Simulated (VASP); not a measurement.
A run of VASP 6.6.1 is set up as follows.

File INCAR:

```
SYSTEM = Cr2O3
PREC     = Accurate       ! precision mode
ENCUT    = 600            ! plane-wave cutoff, eV
EDIFF    = 1E-6           ! SCF threshold, eV
ISMEAR   = -1             ! smearing method
SIGMA    = 0.06122561905347299 ! smearing width, eV
LREAL    = .FALSE.        ! projectors in reciprocal space
LASPH    = .TRUE.         ! aspherical terms in the spheres
NELM     = 120            ! most SCF steps
ALGO     = Normal         ! electronic algorithm
ISIF     = 2              ! what is computed and relaxed
LWAVE    = .FALSE.        ! write WAVECAR
LCHARG   = .FALSE.        ! write CHGCAR
GGA      = PE             ! functional
NBANDS   = 53             ! bands
GGA_COMPAT= .FALSE.      
KPAR     = 4
```

Contents of KPOINTS:

```
regular mesh
0
G
  24 24 24
  0 0 0
```

The input POSCAR:

```
Cr2O3
1.0
    4.4938948779      0.0000000000      0.0000000000
    0.0000000000      4.4938948779      0.0000000000
    0.0000000000      0.0000000000      4.4938948779
Cr O
4 6
Direct
    0.2500000000      0.2500000000      0.2500000000
    0.7500000000      0.7500000000      0.2500000000
    0.7500000000      0.2500000000      0.7500000000
    0.2500000000      0.7500000000      0.7500000000
    0.5000000000      0.0000000000      0.0000000000
    0.0000000000      0.5000000000      0.0000000000
    0.0000000000      0.0000000000      0.5000000000
    0.5000000000      0.5000000000      0.0000000000
    0.5000000000      0.0000000000      0.5000000000
    0.0000000000      0.5000000000      0.5000000000
```

Potentials or basis: VASP PAW PBE potentials, release 64 (Cr_pv, O).

Run with:

```bash
$ cat potpaw_PBE.64/Cr_pv/POTCAR potpaw_PBE.64/O/POTCAR > POTCAR
$ mpirun -np 4 vasp_std > vasp.out
```

Problem. Estimate the band gap on the k mesh.

Solution. Zero (bands 42 and 43 overlap by 0.21 eV).

Problem. Estimate the pressure.

Solution. 17.1 GPa.

Caveat: the cell stands under pressure; the run has no spin polarisation; semilocal functionals often make such compounds metallic where correlation or magnetic order opens a gap, which also shifts bond lengths. With open d or f shells a metallic result of PBE can be an artefact of self-interaction; +U or a hybrid may open a gap.

Timing: the PBE single point behind this (10 atoms in its input) took 11 min of wall time on 4 MPI ranks of Intel Xeon Platinum 8259CL (Skylake/Cascade Lake). The host was shared with other jobs.
